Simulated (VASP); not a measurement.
A run of VASP 6.6.1 is set up as follows.

POSCAR

```
MgF2
1.0
    5.0123390000      0.0000000000      0.0000000000
    0.0000000000      5.0123390000      0.0000000000
    0.0000000000      0.0000000000      5.0123390000
Mg F
4 8
Direct
    0.0000000000      0.5000000000      0.5000000000
    0.5000000000      0.5000000000      0.0000000000
    0.5000000000      0.0000000000      0.5000000000
    0.0000000000      0.0000000000      0.0000000000
    0.3399270000      0.1600730000      0.8399270000
    0.1600730000      0.8399270000      0.3399270000
    0.8399270000      0.3399270000      0.1600730000
    0.6600730000      0.6600730000      0.6600730000
    0.3399270000      0.3399270000      0.3399270000
    0.1600730000      0.6600730000      0.8399270000
    0.8399270000      0.1600730000      0.6600730000
    0.6600730000      0.8399270000      0.1600730000
```

Contents of INCAR.step1:

```
SYSTEM = MgF2
PREC = Accurate
ENCUT = 580
ISMEAR = -1
SIGMA = 0.02
LREAL = .False.
LASPH = .True.
NELM = 120
NBANDS = 44
GGA = PE
ALGO = Normal
EDIFF = 1E-5
LWAVE = .True.
LCHARG = .False.
GGA_COMPAT = .False.
```

The input INCAR.step2:

```
SYSTEM = MgF2
PREC = Accurate
ENCUT = 580
EDIFF = 1E-7
ISMEAR = -1
SIGMA = 0.02
LREAL = .False.
LASPH = .True.
NELM = 120
ALGO = Normal
ISIF = 2
LWAVE = .False.
LCHARG = .False.
METAGGA = R2SCAN
LMIXTAU = .True.
LEFG = .True.
NBANDS = 44
ISTART = 1
GGA_COMPAT = .False.
```

The input KPOINTS:

```
Automatic mesh
0
Gamma
  5 5 5
  0 0 0
```

Potentials or basis: VASP PAW PBE potentials, release 64 (Mg, F).

The run is started by

```console
$ cat potpaw_PBE.64/Mg/POTCAR potpaw_PBE.64/F/POTCAR > POTCAR
$ cp INCAR.step1 INCAR
$ mpirun -np 1 vasp_std > vasp.out
$ cp INCAR.step2 INCAR
$ mpirun -np 1 vasp_std > vasp.out
```

Estimate the band gap on the k mesh.

7.62 eV.

What does it give for the largest force?

0.014 eV/Å.

Predict the pressure.

-6.2 GPa.

Electric field gradients, principal values (V/Å²):
```csv
atom,least,middle,greatest (by size)
1 Mg,-4.841,-4.841,9.682
2 Mg,-4.841,-4.841,9.682
3 Mg,-4.841,-4.841,9.682
4 Mg,-4.841,-4.841,9.682
5 F,24.795,24.795,-49.589
6 F,24.795,24.795,-49.589
7 F,24.795,24.795,-49.589
8 F,24.795,24.795,-49.589
9 F,24.795,24.795,-49.589
10 F,24.795,24.795,-49.589
11 F,24.795,24.795,-49.589
12 F,24.795,24.795,-49.589
```

Caveat: the cell stands under tension; without QUAD_EFG the Cq values of the log hold for a quadrupole moment of 1 mb, not for the nuclei; the PAW data sets were made with another functional, which shifts forces and pressure a little; an odd mesh through Γ misses points on the zone boundary, where band edges can lie.

The VASP run behind this (12 atoms in its input) took 3.6 min of wall time on one MPI rank of Intel Xeon Platinum 8259CL (Skylake/Cascade Lake). The host was shared with other jobs.
